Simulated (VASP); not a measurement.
Input of a VASP 6.6.1 run:

File INCAR:

```
SYSTEM = MnIr
PREC = Accurate
ENCUT = 600
EDIFF = 1E-8
ISMEAR = -1
SIGMA = 0.15
LREAL = .FALSE.
LASPH = .TRUE.
NELM = 60
ALGO = Normal
ISIF = 3
LWAVE = .FALSE.
LCHARG = .FALSE.
NBANDS = 18
IBRION = 6
NFREE = 2
POTIM = 0.015
NSW = 1
KPAR = 4
```

The input KPOINTS:

```
regular mesh
0
G
  16 16 12
  0 0 0
```

File POSCAR:

```
MnIr
1.0
    2.5894799145      0.0000000000      0.0000000000
    0.0000000000      2.5894799145      0.0000000000
    0.0000000000      0.0000000000      3.5548246426
Mn Ir
1 1
Direct
    0.5000000000      0.5000000000      0.5000000000
    0.0000000000      0.0000000000      0.0000000000
```

Potentials or basis: VASP PAW LDA potentials, release 64 (Mn_pv, Ir).

Command:

```bash
$ cat potpaw_LDA.64/Mn_pv/POTCAR potpaw_LDA.64/Ir/POTCAR > POTCAR
$ mpirun -np 4 vasp_std > vasp.out
```

**Question.** Predict the Voigt bulk modulus.

**Answer.** 395 GPa.

**Question.** Predict the highest phonon frequency at Γ.

**Answer.** 189 cm⁻¹.

Elastic tensor in Voigt notation (GPa, in the Cartesian axes of the cell as first typed):
```
798 139 271   0   0   0
139 798 271   0   0   0
271 271 599   0   0   0
  0   0   0 291   0   0
  0   0   0   0 291   0
  0   0   0   0   0 149
```

On the elastic constants: the cell is under a pressure of 6.8 GPa, the mean of the first three numbers on OUTCAR's first "in kB" line. With IBRION = 6, VASP's tables follow a convention in which the nine constants of the upper-left block (C11, C12, …, C33) lack the cell's pressure, while stability, moduli and sound speeds follow from the slopes of stress against strain, which include it. So 6.8 GPa was added to those nine, and the others, such as C44, are unchanged. That makes C11 798 GPa in place of 791, and the Voigt bulk modulus 395 GPa in place of 389.

Caveat: the cell is under stress, which shifts elastic constants; spin-orbit coupling is left out, which moves the levels of the heavy elements; the run has no spin polarisation. Spin polarisation is off, so any magnetic state and its effect on volume and gap are missing.

Time and hardware: the LDA elastic-constant run behind this (2 atoms in its input) took 29 min on 4 MPI ranks of virtual AMD Turin. The host was shared, so the time is rough.
